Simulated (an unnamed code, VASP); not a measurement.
# Si3Sn: VASP beside the unnamed code

```
Sn Si
1.0
     0.00000   -2.83328   -2.86781
    -2.83328    0.00000   -2.86781
     2.85294    2.85294   -5.75552
Sn Si
1 3
Direct
  0.50105 0.50105 0.49806
  0.99971 0.99971 0.99974
  0.63090 0.63090 0.10623
  0.11834 0.11834 0.64597
```

Change from the starting cell: strained cell.

Alike in both runs: functional PBEsol; k mesh 10 × 10 × 6; occupations gaussian, width 0.01 eV; no spin polarisation.

The unnamed code relaxed the structure, and its values are those at the end. VASP's run is a single point on that final structure, the one shown.

```csv
,VASP,unnamed code
version,VASP 6.6.1,unnamed code
potentials or method,"VASP PAW PBE potentials, release 64 (Sn_d, Si)","scalar-relativistic, plane waves, PAW"
plane-wave cutoff (eV),500,420
valence electrons in the cell,26,26
```

The unnamed code gave:

```
gap on the k mesh at the Fermi level (eV) : 0.02
least direct gap on the mesh (eV)         : 0.32
pressure (GPa)                            : 0.6
rms of the force components (eV/Å)        : 0.001
```

Q: Estimate VASP's values.

A: gap on the k mesh at the Fermi level (eV): 0.01; least direct gap on the mesh (eV): 0.32; pressure (GPa): 0.6; rms of the force components (eV/Å): 0.005.

VASP's potentials were made for PBE, not for PBEsol, and the unnamed code warns of the same on its side. The unnamed code's warnings: stress scf threshold loose.

Cost of the runs:

|  | VASP | unnamed code |
| --- | --- | --- |
| wall time | not given | 6.1 s |
| run on | 1 core | 8 threads |
| processor | virtual AMD Turin | Intel Xeon Platinum 8259CL (Skylake/Cascade Lake) |
| launch command | `mpirun -np 1 vasp_std > vasp.out` | `dft run input.yaml --threads 8 --pin off --max-ram 22528MiB --backend cpu --events-out ev --progress --plain --runs-dir out` |

Each run was timed once on a host shared with other jobs, which can slow it. The unnamed code's time covers its whole relaxation, of 2 steps. The unnamed code was a development build.
